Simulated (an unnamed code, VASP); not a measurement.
# LiF: VASP beside the unnamed code

```
Li F
1.0
     0.00000    2.01400    2.01400
     2.01400    0.00000    2.01400
     2.01400    2.01400    0.00000
Li F
1 1
Direct
  0.00000 0.00000 0.00000
  0.50000 0.50000 0.50000
```

Alike in both runs: task relaxation of cell and atoms; functional r2SCAN; k mesh 10 × 10 × 10; occupations fermi-dirac, width 0.005 eV; no spin polarisation.

|  | VASP | unnamed code |
| --- | --- | --- |
| version | VASP 6.6.1 | unnamed code |
| potentials or method | VASP PAW PBE potentials, release 64 (Li_sv, F_h) | PAW with the unnamed code's default frozen-core files, scalar-relativistic |
| plane-wave cutoff (eV) | 1490 | 500 |
| valence electrons in the cell | 10 | 10 |

```csv
,VASP,unnamed code,unnamed code less VASP
relaxed volume (Å³/atom),7.87,7.94,+0.068
relaxed length of the cell vector where the two differ most in proportion (Å),2.813,2.821,+0.0081
```

VASP's potentials were made for PBE, not for r2SCAN.

Cost of the runs:

- unnamed code: 3.6 s of wall time on 2 threads of an Arm Neoverse V1, started by `dft run input.yaml --threads 2 --pin off --max-ram 5120MiB --backend cpu --events-out ev --progress --plain --runs-dir out`.

Each run was timed once on a host shared with other jobs, which can slow it. The unnamed code's time covers its whole relaxation, of 5 steps. The unnamed code was a development build. These times show the scale of the cost.
